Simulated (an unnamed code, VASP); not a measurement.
InGa3As4 in VASP and in the unnamed code

```
In Ga As
1.0
     4.13727   -0.00100    0.00011
    -0.00104    4.14054   -0.00757
     0.00032   -0.02047   11.74900
In Ga As
1 3 4
Direct
  0.00036 0.99740 0.00002
  0.49910 0.49964 0.25925
  0.99940 0.99985 0.50007
  0.50117 0.50094 0.74084
  0.49931 0.00064 0.37960
  0.00107 0.50100 0.62026
  0.50067 0.00180 0.85998
  0.99892 0.49872 0.13997
```

Change from the starting cell: cell x1, atoms moved at random (sigma 0.05 Å) and cell strained at random (1.5 %), then relaxed without symmetry.

Alike in both runs: functional PBE; k mesh 6 × 6 × 2; occupations gaussian, width 0.2 eV; no spin polarisation.

The unnamed code relaxed the structure, and its values are those at the end. VASP's run is a single point on that final structure, the one shown.

```csv
,VASP,unnamed code
version,VASP 6.6.1,unnamed code
potentials or method,"VASP PAW PBE potentials, release 64 (In_d, Ga_d, As)","scalar-relativistic, plane waves, PAW"
plane-wave cutoff (eV),520,420
valence electrons in the cell,72,112
```

The unnamed code gave:

```
gap on the k mesh at the Fermi level (eV) : none
pressure (GPa)                            : 0.0
rms of the force components (eV/Å)        : 0.011
```

Q: Estimate VASP's values.

A: gap on the k mesh at the Fermi level (eV): none; pressure (GPa): 0.1; rms of the force components (eV/Å): 0.012.

A gap of «none» marks a metal or a gap that the smearing closes. The functional is the same, so the differences come from potentials, cutoffs and numerics. VASP's potentials hold 72 valence electrons a cell and the unnamed code's 112, so a difference there can come from the potentials and not from the codes.

Cost of the runs:

- unnamed code: 80 s of wall time on 4 threads of an Arm Neoverse V2, started by `dft run input.yaml --threads 4 --pin off --max-ram 8192MiB --backend cpu --events-out ev --progress --plain --runs-dir out`.

Each run was timed once on a shared host, so it is rough. The unnamed code's time covers its whole relaxation, of 5 steps. The unnamed code was a development build. These times show the scale of the cost.
